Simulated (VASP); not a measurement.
# C in VASP: single point with PBEsol+D4

Aim: the single point of C with PBEsol+D4.

All numbers are computed with VASP 6.6.1; they aren't measurements. Logs are shortened: lines on timing, memory, paths and dates and some standing lists are left out, and cuts for length are marked.

## (1) The cell of the first run

The cell holds a slab with vacuum, 8 atoms: a = 4.775 Å, b = 4.775 Å, c = 21.402 Å, α = 90.00°, β = 90.00°, γ = 120.00°.

## (2) Single point, PBEsol+D4

Input file INCAR:

```
ALGO = Normal ; DIPOL = 0.5 0.5 0.695
EDIFF = 1E-6 ; ENCUT = 520
GGA = PS ; GGA_COMPAT = False
IDIPOL = 3 ; ISIF = 2
ISMEAR = 0 ; IVDW = 13
LASPH = True ; LCHARG = False
LDIPOL = True ; LREAL = False
LWAVE = False ; NBANDS = 26
NELM = 120 ; NELMDL = -8
PREC = Accurate ; SIGMA = 0.04
```

Input file KPOINTS:

```
k-points
0
Gamma
  9 9 1
```

Input file POSCAR:

```
C
1.0
    0.0000000287      4.7747869878      0.0000000000
   -4.1350868435     -2.3873934691      0.0000000000
    0.0000000000      0.0000000000     21.4016863595
C
8
Direct
    0.8332700704     -0.0001232929      0.6950693064
    0.8332733034      0.5000632629      0.6950693064
    0.3333333333      0.0000000000      0.6946721268
    0.3334566262      0.5000600300      0.6950693064
   -0.0001232929      0.8332700704      0.6950693064
    0.0000000000      0.3333333333      0.6946721268
    0.5000632629      0.8332733034      0.6950693064
    0.5000600300      0.3334566262      0.6950693064
```

Potentials or basis: VASP PAW PBE potentials, release 64 (C).

The run is started by

```sh
cat potpaw_PBE.64/C/POTCAR > POTCAR
mpirun -np 1 vasp_std > vasp.out
```

OUTCAR:

```text
EDIFF = 1E-6
   ENCUT = 520
   GGA = PS
   ISIF = 2
   ISMEAR = 0
   IVDW = 13
   LASPH = True
   LREAL = False
   NELM = 120
   NELMDL = -8
   PREC = Accurate

 ion  position               nearest neighbor table
   1  0.833  1.000  0.695-   7 1.38   5 1.38   6 1.38
   2  0.833  0.500  0.695-   5 1.38   8 1.38   6 1.38
   3  0.333  0.000  0.695-   5 1.38   7 1.38   8 1.38
   4  0.333  0.500  0.695-   8 1.38   7 1.38   6 1.38
   5  1.000  0.833  0.695-   2 1.38   1 1.38   3 1.38
   6  0.000  0.333  0.695-   4 1.38   2 1.38   1 1.38
   7  0.500  0.833  0.695-   1 1.38   4 1.38   3 1.38
   8  0.500  0.333  0.695-   4 1.38   2 1.38   3 1.38

  LATTYP: Found a hexagonal cell.
 ALAT       =     4.7747869878
 C/A-ratio  =     4.4822285087

  Lattice vectors:

 A1 = (   0.0000000287,   4.7747869878,   0.0000000000)
 A2 = (  -4.1350868435,  -2.3873934691,   0.0000000000)
 A3 = (   0.0000000000,   0.0000000000,  21.4016863595)

Analysis of symmetry for initial positions (statically):
=====================================================================
 Subroutine PRICEL returns:
 Original cell was already a primitive cell.

 Routine SETGRP: Setting up the symmetry group for a
 hexagonal supercell.

 Subroutine GETGRP returns: Found 12 space group operations
 (whereof  2 operations were pure point group operations)
 out of a pool of 24 trial point group operations.

The static configuration has the point symmetry C_1h.
 The point group associated with its full space group is C_6v.

Analysis of symmetry for dynamics (positions and initial velocities):
=====================================================================
 Subroutine PRICEL returns:
 Original cell was already a primitive cell.

 Routine SETGRP: Setting up the symmetry group for a
 hexagonal supercell.

 Subroutine GETGRP returns: Found 12 space group operations
 (whereof  2 operations were pure point group operations)
 out of a pool of 24 trial point group operations.

The dynamic configuration has the point symmetry C_1h.
 The point group associated with its full space group is C_6v.

 Subroutine INISYM returns: Found 12 space group operations
 (whereof  2 operations are pure point group operations),
 and found     1 'primitive' translations

----------------------------------------------------------------------------------------

                                     Primitive cell

  volume of cell :     422.5583

  direct lattice vectors                    reciprocal lattice vectors
     0.000000029  4.774786988  0.000000000    -0.120916444  0.209433427  0.000000000
    -4.135086843 -2.387393469  0.000000000    -0.241832890  0.000000001  0.000000000
     0.000000000  0.000000000 21.401686360     0.000000000  0.000000000  0.046725290

  length of vectors
     4.774786988  4.774786988 21.401686360     0.241832890  0.241832890  0.046725290

  position of ions in fractional coordinates (direct lattice)
     0.833270070  0.999876707  0.695069306
     0.833273303  0.500063263  0.695069306
     0.333333333  0.000000000  0.694672127
     0.333456626  0.500060030  0.695069306
     0.999876707  0.833270070  0.695069306
     1.000000000  0.333333333  0.694672127
     0.500063263  0.833273303  0.695069306
     0.500060030  0.333456626  0.695069306

  ion indices of the primitive-cell ions
   primitive index   ion index
                 1           1
                 2           2
                 3           3
                 4           4
                 5           5
                 6           6
                 7           7
                 8           8

----------------------------------------------------------------------------------------

 KPOINTS: k-points

Automatic generation of k-mesh.
 Grid dimensions read from file:
 generate k-points for:    9    9    1

 Generating k-lattice:

  Cartesian coordinates                     Fractional coordinates (reciprocal lattice)
    -0.013435160  0.023270381  0.000000000     0.111111111 -0.000000000  0.000000000
    -0.026870321  0.000000000  0.000000000     0.000000000  0.111111111  0.000000000
     0.000000000  0.000000000  0.046725290     0.000000000  0.000000000  1.000000000

  Length of vectors
     0.026870321  0.026870321  0.046725290

  Shift w.r.t. Gamma in fractional coordinates (k-lattice)
     0.000000000  0.000000000  0.000000000

 Subroutine IBZKPT returns following result:
 ===========================================

 Found     12 irreducible k-points:

 Following reciprocal coordinates:
            Coordinates               Weight
  0.000000  0.000000  0.000000      1.000000
  0.111111 -0.000000  0.000000      6.000000
  0.222222 -0.000000  0.000000      6.000000
  0.333333  0.000000  0.000000      6.000000
  0.444444 -0.000000  0.000000      6.000000
  0.111111  0.111111  0.000000      6.000000
  0.222222  0.111111  0.000000     12.000000
  0.333333  0.111111  0.000000     12.000000
  0.444444  0.111111  0.000000      6.000000
  0.222222  0.222222  0.000000      6.000000
  0.333333  0.222222  0.000000     12.000000
  0.333333  0.333333  0.000000      2.000000
   k-points           NKPTS =     12   k-points in BZ     NKDIM =     12   number of bands    NBANDS=     26
   number of dos      NEDOS =    301   number of ions     NIONS =      8
   total plane-waves  NPLWV = 207360
   dimension x,y,z NGX =    36 NGY =   36 NGZ =  160
   dimension x,y,z NGXF=    72 NGYF=   72 NGZF=  320
   ions per type =               8
   NGX,Y,Z   is equivalent  to a cutoff of  12.53, 12.53, 12.43 a.u.
   NGXF,Y,Z  is equivalent  to a cutoff of  25.07, 25.07, 24.86 a.u.
 SYSTEM =  unknown system
   PREC   = accura    normal or accurate (medium, high low for compatibility)
   ISTART =      0    job   : 0-new  1-cont  2-samecut
   ICHARG =      2    charge: 1-file 2-atom 10-const
   ISPIN  =      1    spin polarized calculation?
   LNONCOLLINEAR =      F non collinear calculations
   LSORBIT =      F    spin-orbit coupling
   LASPH  =      T    aspherical Exc in radial PAW
   ENCUT  =  520.0 eV  38.22 Ry    6.18 a.u.   8.88  8.88 39.79*2*pi/ulx,y,z
   NELM   =    120;   NELMIN=  2; NELMDL= -8     # of ELM steps
   EDIFF  = 0.1E-05   stopping-criterion for ELM
   LREAL  =      F    real-space projection
   EDIFFG = 0.1E-04   stopping-criterion for IOM
   NSW    =      0    number of steps for IOM
   IBRION =     -1    ionic relax: 0-MD 1-quasi-New 2-CG
   NFREE  =      0    steps in history (QN), initial steepest desc. (CG)
   ISIF   =      2    stress and relaxation
   ISYM   =      2    0-nonsym 1-usesym 2-fastsym
   POTIM  = 0.5000    time-step for ionic-motion
   TEBEG  =    0.0;   TEEND  =   0.0 temperature during run
   PSTRESS=    0.0 pullay stress
   NELECT =      32.0000    total number of electrons
   NUPDOWN=      -1.0000    fix difference up-down
   EMIN   =  10.00;   EMAX   =-10.00  energy-range for DOS
   EFERMI =   0.00;   METHOD = LEGACY
   ISMEAR =     0;   SIGMA  =   0.04  broadening in eV -4-tet -1-fermi 0-gaus
   EFERMI_NEDOS =   21; number of points for ismear=-14 and -15
   IALGO  =     38    algorithm
   IMIX   =      4    mixing-type and parameters
     AMIX     =   0.40;   BMIX     =  1.00
     AMIX_MAG =   1.60;   BMIX_MAG =  1.00
  volume/ion in A,a.u.               =      52.82       356.45
  Fermi-wavevector in a.u.,A,eV,Ry     =   0.692621  1.308865  6.527048  0.479724
  Thomas-Fermi vector in A             =   1.774606
   LORBIT       =      0    0 simple, 1 ext, 2 COOP (PROOUT), +10 PAW based schemes
   GGA     = PS    functional components
   LHFCALC =     F    Hartree Fock is set to
   AEXX    =    0.0000 exact exchange contribution
   IVDW    =    13    specifies the selected vdW correction
   LEPSILON=     F    determine dielectric tensor
   LRPA    =     F    only Hartree local field effects (RPA)
 non-spin polarized calculation
 Gauss-broadening in eV      SIGMA  =   0.04
  energy-cutoff  :      520.00
  volume of cell :      422.56
 maximum number of plane-waves:     11408
 NGX is ok and might be reduce to    36

 dipolmoment           0.000000      0.000000      0.000002 electrons x Angstroem

 number of electron      32.0000008 magnetization

 dipolmoment           0.000000      0.000000     -0.000003 electrons x Angstroem

 Free energy of the ion-electron system (eV)
  ---------------------------------------------------
  ext. energy  EPLUGINS =         0.00000000
  ---------------------------------------------------
  free energy    TOTEN  =       -76.59370312 eV

  energy without entropy =      -76.59258867  energy(sigma->0) =      -76.59314590

 E-fermi :  -2.5863     XC(G=0):  -2.0630

 val. band max:       -2.5863038736   @ k =   0.3333   0.3333   0.0000
 cond. band min:      -2.5862736249   @ k =   0.3333   0.3333   0.0000
 fundamental gap:      0.0000302487
 Fermi energy:        -2.5862887492

 k-point     1 :       0.0000    0.0000    0.0000
  band No.  band energies     occupation
      1     -22.8598      2.00000
      2     -17.1252      2.00000
      3     -17.1252      2.00000
      4     -17.1132      2.00000
      5     -16.4691      2.00000
      6     -16.4613      2.00000
[... 18 lines left out ...]
     25       4.1926      0.00000
     26       4.7052      0.00000

 k-point     2 :       0.1111   -0.0000    0.0000
  band No.  band energies     occupation
      1     -22.7827      2.00000
      2     -18.0671      2.00000
      3     -17.4547      2.00000
      4     -17.4503      2.00000
      5     -16.0043      2.00000
      6     -16.0028      2.00000
[... 18 lines left out ...]
     25       4.2994      0.00000
[... 260 lines left out ...]
     25       4.4059      0.00000
     26       4.5627      0.00000

 k-point    12 :       0.3333    0.3333    0.0000
  band No.  band energies     occupation
      1     -20.8044      2.00000
      2     -20.7944      2.00000
      3     -20.7944      2.00000
      4     -15.3998      2.00000
      5     -15.3998      2.00000
      6     -13.9186      2.00000
[... 18 lines left out ...]
     25       4.4022      0.00000
     26       4.4415      0.00000

------------------------ aborting loop because EDIFF is reached ----------------------------------------

 vacuum level on the upper side and lower side of the slab       (xc-potential included)        -0.171        -0.170

  DFT-D4 for vdW energy calculation

  Edisp (eV):   -0.41485

  FORCE on cell =-STRESS in cart. coord.  units (eV):
  Direction    XX          YY          ZZ          XY          YZ          ZX
  --------------------------------------------------------------------------------------
  -------------------------------------------------------------------------------------
  Total      17.52379    17.52379    -0.04927     0.00000     0.00000     0.00000
  in kB      66.44341    66.44341    -0.18680     0.00000     0.00000     0.00000
  external pressure =       44.23 kB  Pullay stress =        0.00 kB

 VOLUME and BASIS-vectors are now :
 -----------------------------------------------------------------------------
  energy-cutoff  :      520.00
  volume of cell :      422.56
      direct lattice vectors                 reciprocal lattice vectors
     0.000000029  4.774786988  0.000000000    -0.120916444  0.209433427  0.000000000
    -4.135086843 -2.387393469  0.000000000    -0.241832890  0.000000001  0.000000000
     0.000000000  0.000000000 21.401686360     0.000000000  0.000000000  0.046725290

 POSITION                                       TOTAL-FORCE (eV/Angst)
 -----------------------------------------------------------------------------------
     -4.13458      1.59159     14.87566        -0.053242      0.000000     -0.031347
     -2.06780      2.78485     14.87566         0.026621      0.046109     -0.031347
      0.00000      1.59160     14.86715         0.000000     -0.000000      0.094040
     -2.06779      0.39834     14.87566         0.026621     -0.046109     -0.031347
     -3.44564      2.78485     14.87566        -0.026621      0.046109     -0.031347
     -1.37836     -0.79580     14.86715        -0.000000     -0.000000      0.094040
     -3.44566      0.39834     14.87566        -0.026621     -0.046109     -0.031347
     -1.37887      1.59159     14.87566         0.053242     -0.000000     -0.031347
 -----------------------------------------------------------------------------------
    total drift:                                0.001413     -0.002447     -0.000084

  FREE ENERGIE OF THE ION-ELECTRON SYSTEM (eV)
  ---------------------------------------------------
  free  energy   TOTEN  =       -77.0085520358 eV

  energy  without entropy=      -77.0074375874  energy(sigma->0) =      -77.00799481

 vacuum level on the upper side and lower side of the slab         1.290         1.291
```

Run time: 4.1 min. Hardware: 1 thread of Intel Xeon 8481C, shared host; peak memory 0.51 GiB.

What came out:

- Free energy: -77.0086 eV
- Largest force: 0.094 eV/Å
- Band gap on the k mesh: zero (filled and empty bands touch)
- Dispersion energy per atom: -0.052 eV

Forces in eV/Å, atoms in the order of the input:
```
C   -0.053  0.000 -0.031
C    0.027  0.046 -0.031
C    0.000  0.000  0.094
C    0.027 -0.046 -0.031
C   -0.027  0.046 -0.031
C    0.000  0.000  0.094
C   -0.027 -0.046 -0.031
C    0.053  0.000 -0.031
```

Caveat: the PAW data sets were made with another functional, which shifts forces and pressure a little.
